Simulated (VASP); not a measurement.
Co, 2 atoms in the cell. Symmetry: P6_3/mmc, No. 194, hexagonal system. Conventional cell: a = 2.472 Å, b = 2.472 Å, c = 4.021 Å, α = 90.00°, β = 90.00°, γ = 120.00°. Co (site symmetry -6m2) has 12 Co at 2.47 Å within 3.3 Å. 

| Property | Result |
| --- | --- |
| Program | VASP 6.6.1 |
| Task | single point |
| Functional | PBE |
| Potentials or basis | VASP PAW PBE potentials, release 64 (Co_sv) |
| Cutoff | 690 eV |
| k mesh | 12 × 12 × 7 |
| Occupations | gaussian, width 0.022 eV |
| Spin | collinear spin, ferromagnetic start |
| Starting moments | [2.0, 2.0] μB |
| Dipole correction | no |
| Further INCAR settings | ALGO = Normal; EDIFF = 1e-06; NBANDS = 28 |

Potentials or basis: VASP PAW PBE potentials, release 64 (Co_sv).

Run with:

```sh
$ cat potpaw_PBE.64/Co_sv/POTCAR > POTCAR
$ mpirun -np 1 vasp_std > vasp.out
```

Hardware: 1 thread of Intel(R) Xeon(R) Platinum 8488C (Sapphire Rapids), with other jobs on the host.

Problem. How long does it take, and how much memory?

Solution. It took 110 s on 1 thread of Intel(R) Xeon(R) Platinum 8488C (Sapphire Rapids), with other jobs on the host, peak memory 0.21 GiB. Counts: scf iterations 14, k points 76.
